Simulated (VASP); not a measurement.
# RaSi2 (Fm-3m) in VASP: further runs

RaSi2 is run at these levels: PBEsol; tasks: single point.

All numbers are computed with VASP 6.6.1; they aren't measurements. Logs are shortened: lines on timing, memory, paths and dates and some standing lists are left out, and cuts for length are marked.

## 1. The cell of the first run

Symmetry: Fm-3m, No. 225, cubic system. The conventional cell has a = 7.527 Å, b = 7.527 Å, c = 7.527 Å, α = 90.00°, β = 90.00°, γ = 90.00°. Ra (site symmetry m-3m) has 8 Si at 3.26 Å within 4.3 Å. Within 4.3 Å of Si (site symmetry -43m) lie 4 Ra at 3.26 Å and 6 Si at 3.76 Å.

## 2. Single point, PBEsol

INCAR

```
PREC = Accurate
ENCUT = 500
EDIFF = 1E-6
ISMEAR = 0
SIGMA = 0.05
LREAL = False
LASPH = True
NELM = 120
ALGO = Normal
ISIF = 2
LWAVE = False
LCHARG = False
GGA = PS
NBANDS = 16
GGA_COMPAT = False
```

KPOINTS

```
Automatic mesh
0
Gamma
  4 4 4
```

POSCAR

```
RaSi2
1.0
    0.0000000000      3.7636421628      3.7636421628
    3.7636421628      0.0000000000      3.7636421628
    3.7636421628      3.7636421628      0.0000000000
Ra Si
1 2
Direct
    0.0000000000      0.0000000000      0.0000000000
    0.2500000000      0.2500000000      0.2500000000
    0.7500000000      0.7500000000      0.7500000000
```

Potentials or basis: VASP PAW PBE potentials, release 64 (Ra_sv, Si).

Launch:

```bash
$ cat potpaw_PBE.64/Ra_sv/POTCAR potpaw_PBE.64/Si/POTCAR > POTCAR
$ mpirun -np 1 vasp_std > vasp.out
```

OUTCAR:

```text
PREC = Accurate
   ENCUT = 500
   EDIFF = 1E-6
   ISMEAR = 0
   LREAL = False
   LASPH = True
   NELM = 120
   ISIF = 2
   GGA = PS

 ion  position               nearest neighbor table
   1  0.000  0.000  0.000-   3 3.26   3 3.26   3 3.26   2 3.26   3 3.26   2 3.26   2 3.26   2 3.26

   2  0.250  0.250  0.250-   1 3.26   1 3.26   1 3.26   1 3.26
   3  0.750  0.750  0.750-   1 3.26   1 3.26   1 3.26   1 3.26

  LATTYP: Found a face centered cubic cell.
 ALAT       =     7.5272843256

  Lattice vectors:

 A1 = (   0.0000000000,   3.7636421628,   3.7636421628)
 A2 = (   3.7636421628,   0.0000000000,   3.7636421628)
 A3 = (   3.7636421628,   3.7636421628,   0.0000000000)

Analysis of symmetry for initial positions (statically):
=====================================================================
 Subroutine PRICEL returns:
 Original cell was already a primitive cell.

 Routine SETGRP: Setting up the symmetry group for a
 face centered cubic supercell.

 Subroutine GETGRP returns: Found 48 space group operations
 (whereof 48 operations were pure point group operations)
 out of a pool of 48 trial point group operations.

The static configuration has the point symmetry O_h .

Analysis of symmetry for dynamics (positions and initial velocities):
=====================================================================
 Subroutine PRICEL returns:
 Original cell was already a primitive cell.

 Routine SETGRP: Setting up the symmetry group for a
 face centered cubic supercell.

 Subroutine GETGRP returns: Found 48 space group operations
 (whereof 48 operations were pure point group operations)
 out of a pool of 48 trial point group operations.

The dynamic configuration has the point symmetry O_h .

 Subroutine INISYM returns: Found 48 space group operations
 (whereof 48 operations are pure point group operations),
 and found     1 'primitive' translations

----------------------------------------------------------------------------------------

                                     Primitive cell

  volume of cell :     106.6240

  direct lattice vectors                    reciprocal lattice vectors
     0.000000000  3.763642163  3.763642163    -0.132850037  0.132850037  0.132850037
     3.763642163  0.000000000  3.763642163     0.132850037 -0.132850037  0.132850037
     3.763642163  3.763642163  0.000000000     0.132850037  0.132850037 -0.132850037

[... 63 lines left out ...]
   LNONCOLLINEAR =      F non collinear calculations
   LSORBIT =      F    spin-orbit coupling
   LASPH  =      T    aspherical Exc in radial PAW
   ENCUT  =  500.0 eV  36.75 Ry    6.06 a.u.   9.70  9.70  9.70*2*pi/ulx,y,z
   NELM   =    120;   NELMIN=  2; NELMDL= -5     # of ELM steps
   EDIFF  = 0.1E-05   stopping-criterion for ELM
   LREAL  =      F    real-space projection
   EDIFFG = 0.1E-04   stopping-criterion for IOM
   NSW    =      0    number of steps for IOM
   IBRION =     -1    ionic relax: 0-MD 1-quasi-New 2-CG
   NFREE  =      0    steps in history (QN), initial steepest desc. (CG)
   ISIF   =      2    stress and relaxation
   ISYM   =      2    0-nonsym 1-usesym 2-fastsym
   POTIM  = 0.5000    time-step for ionic-motion
   TEBEG  =    0.0;   TEEND  =   0.0 temperature during run
   PSTRESS=    0.0 pullay stress
   NELECT =      18.0000    total number of electrons
   NUPDOWN=      -1.0000    fix difference up-down
   EMIN   =  10.00;   EMAX   =-10.00  energy-range for DOS
[... 5 lines left out ...]
     AMIX     =   0.40;   BMIX     =  1.00
     AMIX_MAG =   1.60;   BMIX_MAG =  1.00
  volume/ion in A,a.u.               =      35.54       239.84
  Fermi-wavevector in a.u.,A,eV,Ry     =   0.904789  1.709803 11.138318  0.818643
  Thomas-Fermi vector in A             =   2.028278
   LORBIT       =      0    0 simple, 1 ext, 2 COOP (PROOUT), +10 PAW based schemes
   GGA     = PS    functional components
   LHFCALC =     F    Hartree Fock is set to
   AEXX    =    0.0000 exact exchange contribution
   IVDW    =     0    specifies the selected vdW correction
   LEPSILON=     F    determine dielectric tensor
   LRPA    =     F    only Hartree local field effects (RPA)
 non-spin polarized calculation
 Gauss-broadening in eV      SIGMA  =   0.05
  energy-cutoff  :      500.00
  volume of cell :      106.62
 maximum number of plane-waves:      2733
 NGX is ok and might be reduce to    40
   NGX = 19   NGY = 19   NGZ = 19

 number of electron      18.0000000 magnetization

 Free energy of the ion-electron system (eV)
  ---------------------------------------------------
  ext. energy  EPLUGINS =         0.00000000
  ---------------------------------------------------
  free energy    TOTEN  =       -10.30922738 eV

  energy without entropy =      -10.30255881  energy(sigma->0) =      -10.30589309

 E-fermi :   2.7720     XC(G=0):  -8.5782

 val. band max:        2.7640843246   @ k =  -0.2500   0.2500   0.0000
 cond. band min:       2.8709936247   @ k =   0.2500   0.2500   0.0000
 fundamental gap:      0.1069093001
 Fermi energy:         2.7719622066

 k-point     1 :       0.0000    0.0000    0.0000
  band No.  band energies     occupation
      1     -26.1142      2.00000
      2      -8.0429      2.00000
      3      -8.0429      2.00000
      4      -8.0429      2.00000
      5      -4.9714      2.00000
      6      -2.4312      2.00000
[... 129 lines left out ...]
      3      -8.4049      2.00000
      4      -8.1799      2.00000
      5      -3.1421      2.00000
      6      -3.1421      2.00000
[... 8 lines left out ...]
     15       8.4675      0.00000
     16       8.4675      0.00000

------------------------ aborting loop because EDIFF is reached ----------------------------------------

  FORCE on cell =-STRESS in cart. coord.  units (eV):
  Direction    XX          YY          ZZ          XY          YZ          ZX
  --------------------------------------------------------------------------------------
  -------------------------------------------------------------------------------------
  Total       -1.2168766     -1.2168766     -1.2168766      0.0000000      0.0000000      0.0000000
  in kB      -18.2853019    -18.2853019    -18.2853019      0.0000000      0.0000000      0.0000000
  external PRESSURE =     -18.2853019 kB  Pullay stress =       0.0000000 kB

 VOLUME and BASIS-vectors are now :
 -----------------------------------------------------------------------------
  energy-cutoff  :      500.00
  volume of cell :      106.62
      direct lattice vectors                 reciprocal lattice vectors
     0.000000000  3.763642163  3.763642163    -0.132850037  0.132850037  0.132850037
     3.763642163  0.000000000  3.763642163     0.132850037 -0.132850037  0.132850037
     3.763642163  3.763642163  0.000000000     0.132850037  0.132850037 -0.132850037

 POSITION                                       TOTAL-FORCE (eV/Angst)
 -----------------------------------------------------------------------------------
      0.00000      0.00000      0.00000        -0.000000      0.000000      0.000000
      1.88182      1.88182      1.88182         0.000000      0.000000      0.000000
      5.64546      5.64546      5.64546        -0.000000     -0.000000     -0.000000
 -----------------------------------------------------------------------------------
    total drift:                               -0.000000      0.000000      0.000000

  FREE ENERGIE OF THE ION-ELECTRON SYSTEM (eV)
  ---------------------------------------------------
  free  energy   TOTEN  =       -10.3092273789 eV

  energy  without entropy=      -10.3025588079  energy(sigma->0) =      -10.30589309
```

OSZICAR:

```text
N       E                     dE             d eps       ncg     rms          rms(c)
DAV:   1     0.807250938375E+02    0.80725E+02   -0.63250E+03   256   0.885E+02
DAV:   2    -0.280896315875E+01   -0.83534E+02   -0.79742E+02   384   0.181E+02
DAV:   3    -0.101237601122E+02   -0.73148E+01   -0.72551E+01   360   0.497E+01
DAV:   4    -0.103339098068E+02   -0.21015E+00   -0.21011E+00   408   0.987E+00
DAV:   5    -0.103367667708E+02   -0.28570E-02   -0.28570E-02   384   0.896E-01    0.148E+01
DAV:   6    -0.103173630895E+02    0.19404E-01   -0.13320E-02   336   0.551E-01    0.903E+00
DAV:   7    -0.103090737166E+02    0.82894E-02   -0.25224E-02   320   0.769E-01    0.261E-01
DAV:   8    -0.103090938823E+02   -0.20166E-04   -0.27571E-03   320   0.285E-01    0.627E-02
DAV:   9    -0.103091899101E+02   -0.96028E-04   -0.25736E-04   440   0.807E-02    0.159E-01
DAV:  10    -0.103092203299E+02   -0.30420E-04   -0.42538E-05   312   0.314E-02    0.242E-02
DAV:  11    -0.103092268154E+02   -0.64855E-05   -0.15939E-05   320   0.184E-02    0.304E-02
DAV:  12    -0.103092273789E+02   -0.56356E-06   -0.13865E-06   288   0.588E-03
   1 F= -.10309227E+02 E0= -.10305893E+02  d E =-.666857E-02
```

stdout:

```text
POSCAR found type information on POSCAR RaSi
 POSCAR found :  2 types and       3 ions
 scaLAPACK will be used
 -----------------------------------------------------------------------------
|                                                                             |
|                                                                             |
|     You enforced a specific xc type in the INCAR file but a different       |
|     I HOPE YOU KNOW WHAT YOU ARE DOING!                                     |
|                                                                             |
 -----------------------------------------------------------------------------

 LDA part: xc-table for (Slater+PW92), standard interpolation
 POSCAR, INCAR and KPOINTS ok, starting setup
 FFT: planning ... GRIDC
 FFT: planning ... GRID_SOFT
 FFT: planning ... GRID
 WAVECAR not read
 entering main loop
```

Run time: 22 s. Hardware: 1 thread of Intel Xeon 8259CL, shared host; peak memory 0.24 GiB.

What came out:

```
Free energy            : -10.3092 eV
Pressure               : -1.8 GPa
Band gap on the k mesh : zero (bands 9 and 10 overlap by 0.33 eV)
```

Caveat: the k points lie up to 0.36 Å⁻¹ apart; the PAW data sets were made with another functional, which shifts forces and pressure a little; spin-orbit coupling is left out, which moves the levels of the heavy elements.

## 3. Single point, PBEsol (35.11 Å³/atom)

This run uses another cell than the first one, of 35.11 Å³/atom.

INCAR: that of step 2 with these lines changed.

```diff
@@ -11,4 +11,6 @@
 LWAVE = False
-LCHARG = False
+LCHARG = True
 GGA = PS
+LELF = True
+LVHAR = True
 NBANDS = 16
```

KPOINTS is that of step 2.

POSCAR

```
RaSi2
1.0
    0.0000000000      3.7482068900      3.7482068900
    3.7482068900      0.0000000000      3.7482068900
    3.7482068900      3.7482068900      0.0000000000
Ra Si
1 2
Direct
    0.0000000000      0.0000000000      0.0000000000
    0.2500000000      0.2500000000      0.2500000000
    0.7500000000      0.7500000000      0.7500000000
```

Potentials or basis: VASP PAW PBE potentials, release 64 (Ra_sv, Si).

Launch:

```bash
$ cat potpaw_PBE.64/Ra_sv/POTCAR potpaw_PBE.64/Si/POTCAR > POTCAR
$ mpirun -np 1 vasp_std > vasp.out
```

Run time: 21 s. Hardware: 1 thread of Intel Xeon 8259CL, shared host; peak memory 0.24 GiB.

Results (log left out):

- Free energy: -10.3231 eV
- Pressure: -1.6 GPa
- Band gap on the k mesh: zero (bands 9 and 10 overlap by 0.34 eV)

Levels at points of the mesh, in eV from the Fermi level:
```tsv
k point	band 5	band 6	band 7	band 8	band 9	band 10	band 11	band 12	band 13	band 14
(0.00, 0.00, 0.00)	-7.78	-5.19	-1.60	-1.60	-1.60	1.82	1.82	1.82	2.96	2.96
(0.50, 0.00, 0.00)	-6.80	-5.49	-0.97	-0.97	-0.01	0.19	0.77	0.77	3.98	3.98
(0.50, 0.50, 0.00)	-6.30	-5.55	-2.56	-0.32	-0.32	1.37	1.37	2.49	2.67	5.14
```

Caveat: the k points lie up to 0.36 Å⁻¹ apart; the PAW data sets were made with another functional, which shifts forces and pressure a little; spin-orbit coupling is left out, which moves the levels of the heavy elements.

## 4. Single point, PBEsol (31.78 Å³/atom)

This run uses another cell than the first one, of 31.78 Å³/atom.

INCAR

```
SYSTEM = RaSi2
ALGO = Normal
EDIFF = 1E-6
ENCUT = 500
GGA = PS
GGA_COMPAT = .False.
ISIF = 2
ISMEAR = 0
LASPH = .True.
LCHARG = .False.
LREAL = .False.
LWAVE = .False.
NBANDS = 16
NELM = 120
PREC = Accurate
SIGMA = 0.05
```

KPOINTS

```
k-points
0
Gamma
  8 8 8
  0 0 0
```

POSCAR

```
RaSi2
1.0
    0.0000000000      3.6260734700      3.6260734700
    3.6260734700      0.0000000000      3.6260734700
    3.6260734700      3.6260734700      0.0000000000
Ra Si
1 2
Direct
    0.0000000000      0.0000000000      0.0000000000
    0.2500000000      0.2500000000      0.2500000000
    0.7500000000      0.7500000000      0.7500000000
```

Launch:

```bash
$ cat potpaw_PBE.64/Ra_sv/POTCAR potpaw_PBE.64/Si/POTCAR > POTCAR
$ mpirun -np 1 vasp_std > vasp.out
```

It took 44 s on 1 thread of Intel Xeon 8259CL, shared host; peak memory 0.27 GiB.

It converged, with:

| Property | Result |
| --- | --- |
| Free energy | -10.2966 eV |
| Pressure | 1.3 GPa |
| Band gap on the k mesh | zero (bands 9 and 10 overlap by 0.45 eV) |

Levels at points of the mesh, in eV from the Fermi level:
```
           k point  band 5  band 6  band 7  band 8  band 9  band 10  band 11  band 12  band 13  band 14
(0.00, 0.00, 0.00)   -8.04   -5.05   -1.85   -1.85   -1.85     1.92     1.92     1.92     2.86     2.86
(0.50, 0.00, 0.00)   -6.97   -5.22   -1.18   -1.18    0.13     0.21     0.88     0.88     4.02     4.02
(0.50, 0.50, 0.00)   -6.40   -5.25   -2.83   -0.23   -0.23     1.45     1.45     2.71     2.72     5.11
```

Caveat: the PAW data sets were made with another functional, which shifts forces and pressure a little; spin-orbit coupling is left out, which moves the levels of the heavy elements.

## 5. Single point, PBEsol (32.45 Å³/atom)

This run uses another cell than the first one, of 32.45 Å³/atom.

INCAR

```
SYSTEM = RaSi2
PREC     = Accurate       ! precision mode
ENCUT    = 500            ! plane-wave cutoff, eV
EDIFF    = 1E-6           ! SCF threshold, eV
ISMEAR   = 0              ! smearing method
SIGMA    = 0.05           ! smearing width, eV
LREAL    = .FALSE.        ! projectors in reciprocal space
LASPH    = .TRUE.         ! aspherical terms in the spheres
NELM     = 120            ! most SCF steps
ALGO     = Normal         ! electronic algorithm
ISIF     = 2              ! what is computed and relaxed
LWAVE    = .FALSE.        ! write WAVECAR
LCHARG   = .TRUE.         ! write CHGCAR
GGA      = PS             ! functional
LELF     = .TRUE.         ! ELF
LVHAR    = .TRUE.       
NBANDS   = 16             ! bands
GGA_COMPAT= .FALSE.
```

KPOINTS

```
Automatic mesh
0
G
  8 8 8
  0 0 0
```

POSCAR

```
RaSi2
1.0
    0.0000000000      3.6510816635      3.6510816635
    3.6510816635      0.0000000000      3.6510816635
    3.6510816635      3.6510816635      0.0000000000
Ra Si
1 2
Direct
    0.0000000000      0.0000000000      0.0000000000
    0.2500000000      0.2500000000      0.2500000000
    0.7500000000      0.7500000000      0.7500000000
```

Launch:

```bash
$ cat potpaw_PBE.64/Ra_sv/POTCAR potpaw_PBE.64/Si/POTCAR > POTCAR
$ mpirun -np 1 vasp_std > vasp.out
```

Wall time 41 s (1 thread of Intel Xeon 8259CL, shared host); peak memory 0.27 GiB.

The run converged. Its results:

* Free energy: -10.3090 eV
* Pressure: 0.6 GPa
* Band gap on the k mesh: zero (bands 9 and 10 overlap by 0.42 eV)

Levels at points of the mesh, in eV from the Fermi level:
| k point | band 6 | band 7 | band 8 | band 9 | band 10 | band 11 | band 12 | band 13 |
| --- | --- | --- | --- | --- | --- | --- | --- | --- |
| (0.00, 0.00, 0.00) | -5.08 | -1.80 | -1.80 | -1.80 | 1.90 | 1.90 | 1.90 | 2.88 |
| (0.50, 0.00, 0.00) | -5.29 | -1.14 | -1.14 | 0.10 | 0.20 | 0.86 | 0.86 | 4.01 |
| (0.50, 0.50, 0.00) | -5.32 | -2.78 | -0.25 | -0.25 | 1.43 | 1.43 | 2.66 | 2.70 |

Caveat: the PAW data sets were made with another functional, which shifts forces and pressure a little; spin-orbit coupling is left out, which moves the levels of the heavy elements.

(Continued in part 2 of 2.)

The gap in the log of VASP goes by the Fermi energy; the results here count the filled bands.